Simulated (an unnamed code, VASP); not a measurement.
# NaBe5H in VASP and in the unnamed code

File INCAR:

```
  ALGO = Normal
  EDIFF = 1E-7
  EDIFFG = -0.01
  ENCUT = 600
  GGA = PE
  IBRION = 2
  ISIF = 3
  ISMEAR = 0
  LASPH = T
  LCHARG = F
  LREAL = F
  LWAVE = F
  NELM = 60
  NSW = 100
  PREC = Accurate
  SIGMA = 0.1
```

KPOINTS

```
k-points
0
Gamma
  12 12 6
```

The input POSCAR:

```
NaBe5H
1.0
    4.7660616110      0.0000000000      0.0000000000
   -2.3830308055      4.1275304311      0.0000000000
    0.0000000000      0.0000000000      7.3335224282
Na Be H
1 5 1
Direct
    0.0000000000      0.0000000000      0.5000000000
    0.5000000000      0.0000000000      0.5000000000
    0.0000000000      0.5000000000      0.5000000000
    0.5000000000      0.5000000000      0.5000000000
    0.0000000000      0.0000000000      0.1932912781
    0.0000000000      0.0000000000      0.8067087219
    0.0000000000      0.0000000000      0.0000000000
```

Input for the unnamed code:

```yaml
crystal:
  lattice:
    - [4.766061611, 0.0, 0.0]
    - [-2.3830308055, 4.1275304311, 0.0]
    - [0.0, 0.0, 7.3335224282]
  atoms:
    - { symbol: Na, position: [0.0, 0.0, 0.5] }
    - { symbol: Be, position: [0.5, 0.0, 0.5] }
    - { symbol: Be, position: [0.0, 0.5, 0.5] }
    - { symbol: Be, position: [0.5, 0.5, 0.5] }
    - { symbol: Be, position: [0.0, 0.0, 0.1932912781] }
    - { symbol: Be, position: [0.0, 0.0, 0.8067087219] }
    - { symbol: H, position: [0.0, 0.0, 0.0] }
basis:
  ecutwfc: 420
kpoints:
  mp_grid: { grid: [12, 12, 6] }
hamiltonian:
  xc: pbe
scf:
  occupations: { method: gaussian, width: 0.1 }
output:
  forces: true
  stress: true
  eigenvalues: true
  write_density: true
  write_potential: true
  elf: true
  volumetric_format: npy
relax:
  adjacent_minimum: "off"
  f_tol: 0.01
  max_steps: 80
  cell: { stress_tol: 0.05 }
```

Alike in both runs: task relaxation of cell and atoms; functional PBE; k mesh 12 × 12 × 6; occupations gaussian, width 0.1 eV; no spin polarisation.

|  | VASP | unnamed code |
| --- | --- | --- |
| version | VASP 6.6.1 | unnamed code |
| potentials or method | VASP PAW PBE potentials, release 64 (Na_pv, Be, H) | scalar-relativistic, plane waves, PAW |
| plane-wave cutoff (eV) | 600 | 420 |
| valence electrons in the cell | 18 | 20 |

```tsv
	VASP	unnamed code	unnamed code less VASP
gap on the k mesh at the Fermi level, each at its own relaxed structure (eV)	none	none	-
relaxed volume (Å³/atom)	21.03	20.99	-0.036
relaxed length of the cell vector where the two differ most in proportion (Å)	4.802	4.799	-0.0031
```

A gap of «none» marks a metal or a gap that the smearing closes. VASP's potentials hold 18 valence electrons a cell and the unnamed code's 20, so a difference there can come from the potentials and not from the codes.

Cost of the runs:

|  | VASP | unnamed code |
| --- | --- | --- |
| wall time | not given | 125 s |
| run on | 1 core | 1 thread |
| processor | Intel Xeon Platinum 8375C (Ice Lake) | Arm Neoverse N1 |
| launch command | `mpirun -np 1 vasp_std > vasp.out` | `dft run input.yaml --threads 1 --pin off --max-ram 2048MiB --backend cpu --events-out ev --progress --plain --runs-dir out` |

Each time is that of a single run on a shared host, so it is rough. The unnamed code's time covers its whole relaxation, of 5 steps. The unnamed code was a development build. These times show the scale of the cost.
